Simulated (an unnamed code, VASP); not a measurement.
# One calculation of Na3I2, two programs

```
Na I
1.0
     4.05481    2.34104    7.51312
    -4.05481    2.34104    7.51312
     0.00000   -4.68209    7.51312
Na I
6 4
Cartesian
  -1.5498 -2.3410 9.3914
  2.8023 -0.1717 9.3914
  -1.2525 2.5127 9.3914
  1.5498 2.3410 13.1480
  -2.8023 0.1717 13.1480
  1.2525 -2.5127 13.1480
  0.0000 0.0000 19.1115
  0.0000 0.0000 14.6976
  0.0000 0.0000 3.4279
  0.0000 0.0000 7.8418
```

Alike in both runs: functional PBE; k mesh 3 × 3 × 3; occupations gaussian, width 0.1 eV; no spin polarisation.

The unnamed code relaxed the structure, and its values are those at the end. VASP's run is a single point on that final structure, the one shown.

|  | VASP | unnamed code |
| --- | --- | --- |
| version | VASP 6.6.1 | unnamed code |
| potentials or method | VASP PAW PBE potentials, release 64 (Na_pv, I) | scalar-relativistic, plane waves, PAW |
| plane-wave cutoff (eV) | 500 | 420 |
| valence electrons in the cell | 70 | 122 |

|  | VASP | unnamed code | unnamed code less VASP |
| --- | --- | --- | --- |
| gap on the k mesh at the Fermi level (eV) | 0.14 | 0.14 | 0.000 |
| least direct gap on the mesh (eV) | 0.33 | 0.33 | 0.000 |
| pressure (GPa) | 0.1 | 0.1 | +0.01 |
| rms of the force components (eV/Å) | 0.003 | 0.003 | 0.0000 |

The functional is the same, so the differences come from potentials, cutoffs and numerics. VASP's potentials hold 70 valence electrons a cell and the unnamed code's 122, so a difference there can come from the potentials and not from the codes.

Neither program's run includes spin-orbit coupling.

Run times:

|  | unnamed code | VASP |
| --- | --- | --- |
| wall time | 174 s | not given |
| run on | 1 thread | 1 core |
| processor | Intel Xeon Platinum 8259CL (Skylake/Cascade Lake) | Intel Xeon 6975P-C (Granite Rapids) |
| launch command | `dft run input.yaml --threads 1 --pin off --max-ram 2560MiB --backend cpu --events-out ev --progress --plain --runs-dir out` | `mpirun -np 1 vasp_std > vasp.out` |

Each time is that of a single run on a host shared with other jobs, which can slow it. The unnamed code's time covers its whole relaxation, of 7 steps. The unnamed code was a development build.
